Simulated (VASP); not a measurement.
Here is a VASP 6.6.1 calculation.

File INCAR:

```
PREC     = Accurate       # precision mode
ENCUT    = 500            # plane-wave cutoff, eV
EDIFF    = 1E-6           # SCF threshold, eV
ISMEAR   = 0              # smearing method
SIGMA    = 0.2            # smearing width, eV
LREAL    = False          # projectors in reciprocal space
LASPH    = True           # aspherical terms in the spheres
NELM     = 120            # most SCF steps
ALGO     = Normal         # electronic algorithm
ISIF     = 2              # what is computed and relaxed
LWAVE    = False          # write WAVECAR
LCHARG   = False          # write CHGCAR
GGA      = PE             # functional
NBANDS   = 24             # bands
GGA_COMPAT= False
```

KPOINTS

```
regular mesh
0
Gamma
  4 4 4
```

File POSCAR:

```
BiTe3
1.0
    0.0000000000      3.9102060341      3.9102060341
    3.9102060341      0.0000000000      3.9102060341
    3.9102060341      3.9102060341      0.0000000000
Bi Te
1 3
Direct
    0.5000000000      0.5000000000      0.5000000000
    0.2500000000      0.2500000000      0.2500000000
    0.7500000000      0.7500000000      0.7500000000
    0.0000000000      0.0000000000      0.0000000000
```

Potentials or basis: VASP PAW PBE potentials, release 64 (Bi_d, Te).

Launch:

```console
$ cat potpaw_PBE.64/Bi_d/POTCAR potpaw_PBE.64/Te/POTCAR > POTCAR
$ mpirun -np 1 vasp_std > vasp.out
```

Predict the band gap on the k mesh.

zero (an odd number of electrons rules out a gap without spin polarisation).

Estimate the pressure.

-0.7 GPa.

Caveat: spin-orbit coupling is left out, which moves the levels of the heavy elements; an odd number of electrons without spin polarisation forces a metal; a magnetic or distorted state may lie lower.

The PBE single point behind this (4 atoms in its input) took 51 s of wall time on one MPI rank of Intel Xeon 8481C. The host was shared, so the time is rough.
